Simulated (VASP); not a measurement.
# ZrB2 (P6/mmm) in VASP: single point with BLYP

Aim: the single point of ZrB2 with BLYP.

Program: VASP 6.6.1. These are calculated values, not measurements. Logs are shortened: lines on timing, memory, paths and dates and some standing lists are left out, and cuts for length are marked.

### 1 The cell of the first run

Symmetry: P6/mmm, No. 191, hexagonal system. The conventional cell has a = 3.170 Å, b = 3.170 Å, c = 3.533 Å, α = 90.00°, β = 90.00°, γ = 120.00°. Zr (site symmetry 6/mmm) has 12 B at 2.54 Å and 8 Zr at 3.17 to 3.53 Å within 3.6 Å. Within 2.4 Å of B (site symmetry -6m2) lie 3 B at 1.83 Å.

### 2 Single point, BLYP

File INCAR:

```
SYSTEM = ZrB2
  AGGAC = 1.0
  AGGAX = 1.0
  ALDAC = 0.0
  ALDAX = 1.0
  ALGO = Normal
  EDIFF = 1E-6
  ENCUT = 500
  GGA = B5
  GGA_COMPAT = .FALSE.
  ISIF = 2
  ISMEAR = -1
  LASPH = .TRUE.
  LCHARG = .TRUE.
  LELF = .TRUE.
  LREAL = .FALSE.
  LVHAR = .TRUE.
  LWAVE = .FALSE.
  NBANDS = 16
  NELM = 120
  PREC = Accurate
  SIGMA = 0.15
```

File KPOINTS:

```
k-points
0
G
  10 10 8
  0 0 0
```

File POSCAR:

```
ZrB2
1.0
    3.1700000000      0.0000000000      0.0000000000
   -1.5850000000      2.7453000000      0.0000000000
    0.0000000000      0.0000000000      3.5330000000
Zr B
1 2
Direct
    0.0000000000      0.0000000000      0.0000000000
    0.3333333333      0.6666666667      0.5000000000
    0.6666666667      0.3333333333      0.5000000000
```

Potentials or basis: VASP PAW PBE potentials, release 64 (Zr_sv, B).

Started as:

```
$ cat potpaw_PBE.64/Zr_sv/POTCAR potpaw_PBE.64/B/POTCAR > POTCAR
$ mpirun -np 1 vasp_std > vasp.out
```

OUTCAR:

```text
SYSTEM = ZrB2
   EDIFF = 1E-6
   ENCUT = 500
   GGA = B5
   ISIF = 2
   ISMEAR = -1
   LASPH = .TRUE.
   LREAL = .FALSE.
   NELM = 120
   PREC = Accurate

 ion  position               nearest neighbor table
   1  0.000  0.000  0.000-   2 2.54   2 2.54   3 2.54   3 2.54   2 2.54   3 2.54   2 2.54   3 2.54
                             3 2.54   3 2.54   2 2.54   2 2.54
   2  0.333  0.667  0.500-   3 1.83   3 1.83   3 1.83   1 2.54   1 2.54   1 2.54   1 2.54   1 2.54
                             1 2.54
   3  0.667  0.333  0.500-   2 1.83   2 1.83   2 1.83   1 2.54   1 2.54   1 2.54   1 2.54   1 2.54
                             1 2.54

  LATTYP: Found a hexagonal cell.
 ALAT       =     3.1700000000
 C/A-ratio  =     1.1145110410

  Lattice vectors:

 A1 = (   3.1700000000,   0.0000000000,   0.0000000000)
 A2 = (  -1.5850000000,   2.7453000000,   0.0000000000)
 A3 = (   0.0000000000,   0.0000000000,   3.5330000000)

Analysis of symmetry for initial positions (statically):
=====================================================================
 Subroutine PRICEL returns:
 Original cell was already a primitive cell.

 Routine SETGRP: Setting up the symmetry group for a
 hexagonal supercell.

 Subroutine GETGRP returns: Found 24 space group operations
 (whereof 24 operations were pure point group operations)
 out of a pool of 24 trial point group operations.

The static configuration has the point symmetry D_6h.

Analysis of symmetry for dynamics (positions and initial velocities):
=====================================================================
 Subroutine PRICEL returns:
 Original cell was already a primitive cell.

 Routine SETGRP: Setting up the symmetry group for a
 hexagonal supercell.

 Subroutine GETGRP returns: Found 24 space group operations
 (whereof 24 operations were pure point group operations)
 out of a pool of 24 trial point group operations.

The dynamic configuration has the point symmetry D_6h.

 Subroutine INISYM returns: Found 24 space group operations
 (whereof 24 operations are pure point group operations),
 and found     1 'primitive' translations

----------------------------------------------------------------------------------------

                                     Primitive cell

  volume of cell :      30.7463

  direct lattice vectors                    reciprocal lattice vectors
     3.170000000  0.000000000  0.000000000     0.315457413  0.182129458  0.000000000
    -1.585000000  2.745300000  0.000000000     0.000000000  0.364258915  0.000000000
     0.000000000  0.000000000  3.533000000     0.000000000  0.000000000  0.283045570

  length of vectors
     3.170000000  3.169999541  3.533000000     0.364258862  0.364258915  0.283045570

  position of ions in fractional coordinates (direct lattice)
     0.000000000  0.000000000  0.000000000
     0.333333333  0.666666667  0.500000000
     0.666666667  0.333333333  0.500000000

  ion indices of the primitive-cell ions
   primitive index   ion index
                 1           1
                 2           2
                 3           3

----------------------------------------------------------------------------------------

 KPOINTS: k-points

Automatic generation of k-mesh.
 Grid dimensions read from file:
 generate k-points for:   10   10    8

 Generating k-lattice:

  Cartesian coordinates                     Fractional coordinates (reciprocal lattice)
     0.031545741  0.018212946  0.000000000     0.100000000  0.000000000  0.000000000
     0.000000000  0.036425892  0.000000000     0.000000000  0.100000000  0.000000000
     0.000000000  0.000000000  0.035380696     0.000000000  0.000000000  0.125000000

  Length of vectors
     0.036425886  0.036425892  0.035380696

  Shift w.r.t. Gamma in fractional coordinates (k-lattice)
     0.000000000  0.000000000  0.000000000

 Subroutine IBZKPT returns following result:
 ===========================================

 Found     70 irreducible k-points:

 Following reciprocal coordinates:
            Coordinates               Weight
  0.000000  0.000000  0.000000      1.000000
  0.100000  0.000000  0.000000      6.000000
  0.200000  0.000000  0.000000      6.000000
  0.300000  0.000000  0.000000      6.000000
  0.400000  0.000000  0.000000      6.000000
  0.500000  0.000000  0.000000      3.000000
[... 16 lines left out ...]
  0.300000  0.100000  0.125000     24.000000
  0.400000  0.100000  0.125000     24.000000
 [... further k-points ...]
   k-points           NKPTS =     70   k-points in BZ     NKDIM =     70   number of bands    NBANDS=     16
   number of dos      NEDOS =    301   number of ions     NIONS =      3
   total plane-waves  NPLWV =  16128
   dimension x,y,z NGX =    24 NGY =   24 NGZ =   28
   dimension x,y,z NGXF=    48 NGYF=   48 NGZF=   56
   ions per type =               1   2
   NGX,Y,Z   is equivalent  to a cutoff of  12.59, 12.59, 13.18 a.u.
   NGXF,Y,Z  is equivalent  to a cutoff of  25.17, 25.17, 26.35 a.u.
 SYSTEM =  ZrB2
   PREC   = accura    normal or accurate (medium, high low for compatibility)
   ISTART =      0    job   : 0-new  1-cont  2-samecut
   ICHARG =      2    charge: 1-file 2-atom 10-const
   ISPIN  =      1    spin polarized calculation?
   LNONCOLLINEAR =      F non collinear calculations
   LSORBIT =      F    spin-orbit coupling
   LASPH  =      T    aspherical Exc in radial PAW
   ENCUT  =  500.0 eV  36.75 Ry    6.06 a.u.   5.78  5.78  6.44*2*pi/ulx,y,z
   NELM   =    120;   NELMIN=  2; NELMDL= -5     # of ELM steps
   EDIFF  = 0.1E-05   stopping-criterion for ELM
   LREAL  =      F    real-space projection
   EDIFFG = 0.1E-04   stopping-criterion for IOM
   NSW    =      0    number of steps for IOM
   IBRION =     -1    ionic relax: 0-MD 1-quasi-New 2-CG
   NFREE  =      0    steps in history (QN), initial steepest desc. (CG)
   ISIF   =      2    stress and relaxation
   ISYM   =      2    0-nonsym 1-usesym 2-fastsym
   POTIM  = 0.5000    time-step for ionic-motion
   TEBEG  =    0.0;   TEEND  =   0.0 temperature during run
   PSTRESS=    0.0 pullay stress
   NELECT =      18.0000    total number of electrons
   NUPDOWN=      -1.0000    fix difference up-down
   EMIN   =  10.00;   EMAX   =-10.00  energy-range for DOS
   EFERMI =   0.00;   METHOD = LEGACY
   ISMEAR =    -1;   SIGMA  =   0.15  broadening in eV -4-tet -1-fermi 0-gaus
   EFERMI_NEDOS =   21; number of points for ismear=-14 and -15
   IALGO  =     38    algorithm
   IMIX   =      4    mixing-type and parameters
     AMIX     =   0.40;   BMIX     =  1.00
     AMIX_MAG =   1.60;   BMIX_MAG =  1.00
  volume/ion in A,a.u.               =      10.25        69.16
  Fermi-wavevector in a.u.,A,eV,Ry     =   1.369519  2.588016 25.518850  1.875583
  Thomas-Fermi vector in A             =   2.495387
   LORBIT       =      0    0 simple, 1 ext, 2 COOP (PROOUT), +10 PAW based schemes
   GGA     = B5    functional components
   LHFCALC =     F    Hartree Fock is set to
   AEXX    =    0.0000 exact exchange contribution
   IVDW    =     0    specifies the selected vdW correction
   LEPSILON=     F    determine dielectric tensor
   LRPA    =     F    only Hartree local field effects (RPA)
 non-spin polarized calculation
  energy-cutoff  :      500.00
  volume of cell :       30.75
 maximum number of plane-waves:       793
 NGX is ok and might be reduce to    24

 number of electron      18.0000000 magnetization

 Free energy of the ion-electron system (eV)
  ---------------------------------------------------
  ext. energy  EPLUGINS =         0.00000000
  ---------------------------------------------------
  free energy    TOTEN  =       -22.10041811 eV

  energy without entropy =      -22.07585928  energy(sigma->0) =      -22.08813870

 E-fermi :  10.9777     XC(G=0): -11.7935

 val. band max:       10.9287907120   @ k =   0.2000   0.2000   0.1250
 cond. band min:      11.0875402625   @ k =   0.1000   0.0000   0.5000
 fundamental gap:      0.1587495505
 Fermi energy:        10.9777390737

 k-point     1 :       0.0000    0.0000    0.0000
  band No.  band energies     occupation
      1     -37.6852      2.00000
      2     -15.9387      2.00000
      3     -15.4049      2.00000
      4     -15.4049      2.00000
      5      -1.5855      2.00000
      6       8.3563      2.00000
[... 8 lines left out ...]
     15      16.2792      0.00000
     16      16.2792      0.00000

 k-point     2 :       0.1000    0.0000    0.0000
  band No.  band energies     occupation
      1     -37.6743      2.00000
      2     -15.9228      2.00000
      3     -15.4981      2.00000
      4     -15.4252      2.00000
      5      -1.3892      2.00000
      6       7.8012      2.00000
[... 8 lines left out ...]
     15      16.8727      0.00000
     16      17.3774      0.00000

 k-point     3 :       0.2000    0.0000    0.0000
  band No.  band energies     occupation
      1     -37.6458      2.00000
      2     -15.8810      2.00000
      3     -15.7354      2.00000
      4     -15.4780      2.00000
      5      -0.8306      2.00000
      6       6.5661      2.00000
[... 8 lines left out ...]
     15      17.6592      0.00000
     16      18.6016      0.00000

 k-point     4 :       0.3000    0.0000    0.0000
  band No.  band energies     occupation
      1     -37.6102      2.00000
      2     -16.0166      2.00000
      3     -15.8288      2.00000
      4     -15.5424      2.00000
      5       0.0214      2.00000
      6       5.1462      2.00000
[... 8 lines left out ...]
     15      18.6295      0.00000
     16      20.8538      0.00000

 k-point     5 :       0.4000    0.0000    0.0000
  band No.  band energies     occupation
      1     -37.5812      2.00000
      2     -16.2353      2.00000
      3     -15.7861      2.00000
      4     -15.5937      2.00000
      5       1.0940      2.00000
      6       3.7268      2.00000
[... 8 lines left out ...]
     15      20.0269      0.00000
     16      20.0391      0.00000

 k-point     6 :       0.5000    0.0000    0.0000
  band No.  band energies     occupation
      1     -37.5701      2.00000
      2     -16.3170      2.00000
      3     -15.7697      2.00000
      4     -15.6132      2.00000
      5       2.1692      2.00000
      6       2.5361      2.00000
[... 8 lines left out ...]
     15      18.6968      0.00000
     16      20.7552      0.00000
[... 267 lines left out ...]
 k-point    21 :       0.1000    0.1000    0.1250
  band No.  band energies     occupation
      1     -37.6520      2.00000
      2     -15.9439      2.00000
      3     -15.6506      2.00000
      4     -15.4648      2.00000
      5      -0.8240      2.00000
      6       7.0701      2.00000
[... 8 lines left out ...]
     15      17.6197      0.00000
     16      17.8822      0.00000

 k-point    22 :       0.2000    0.1000    0.1250
  band No.  band energies     occupation
      1     -37.6199      2.00000
      2     -15.9045      2.00000
      3     -15.8809      2.00000
      4     -15.5396      2.00000
      5      -0.1628      2.00000
      6       5.8018      2.00000
[... 8 lines left out ...]
     15      18.2506      0.00000
     16      19.5260      0.00000

 k-point    23 :       0.3000    0.1000    0.1250
  band No.  band energies     occupation
      1     -37.5876      2.00000
      2     -16.1234      2.00000
      3     -15.8429      2.00000
      4     -15.6142      2.00000
      5       0.7393      2.00000
      6       4.4142      2.00000
[... 8 lines left out ...]
     15      18.4941      0.00000
     16      21.3722      0.00000

 k-point    24 :       0.4000    0.1000    0.1250
  band No.  band energies     occupation
      1     -37.5676      2.00000
      2     -16.2621      2.00000
      3     -15.8117      2.00000
      4     -15.6599      2.00000
      5       1.8251      2.00000
      6       3.0740      2.00000
[... 8 lines left out ...]
     15      19.2366      0.00000
     16      21.0031      0.00000

 [... further k-points ...]

------------------------ aborting loop because EDIFF is reached ----------------------------------------

  FORCE on cell =-STRESS in cart. coord.  units (eV):
  Direction    XX          YY          ZZ          XY          YZ          ZX
  --------------------------------------------------------------------------------------
  -------------------------------------------------------------------------------------
  Total        1.1753967      1.1753963      2.1330564      0.0000000      0.0000000      0.0000000
  in kB       61.2494714     61.2494477    111.1527489      0.0000000      0.0000000      0.0000000
  external PRESSURE =      77.8838893 kB  Pullay stress =       0.0000000 kB

 VOLUME and BASIS-vectors are now :
 -----------------------------------------------------------------------------
  energy-cutoff  :      500.00
  volume of cell :       30.75
      direct lattice vectors                 reciprocal lattice vectors
     3.170000000  0.000000000  0.000000000     0.315457413  0.182129458  0.000000000
    -1.585000000  2.745300000  0.000000000     0.000000000  0.364258915  0.000000000
     0.000000000  0.000000000  3.533000000     0.000000000  0.000000000  0.283045570

 POSITION                                       TOTAL-FORCE (eV/Angst)
 -----------------------------------------------------------------------------------
      0.00000      0.00000      0.00000         0.000000      0.000000      0.000000
     -0.00000      1.83020      1.76650        -0.000000      0.000000      0.000000
      1.58500      0.91510      1.76650         0.000000     -0.000000      0.000000
 -----------------------------------------------------------------------------------
    total drift:                               -0.000000      0.000000      0.000000

  FREE ENERGIE OF THE ION-ELECTRON SYSTEM (eV)
  ---------------------------------------------------
  free  energy   TOTEN  =       -22.1004181097 eV

  energy  without entropy=      -22.0758592847  energy(sigma->0) =      -22.08813870
```

Run time: 35 s. Hardware: 1 thread of Intel Xeon 8481C, shared host; peak memory 0.16 GiB.

Results:

```
Free energy            : -22.1004 eV
Pressure               : 7.8 GPa
Band gap on the k mesh : zero (bands 9 and 10 overlap by 0.82 eV)
```

Caveat: the cell stands under pressure; the PAW data sets were made with another functional, which shifts forces and pressure a little.

The gap in the log of VASP goes by the Fermi energy; the results here count the filled bands.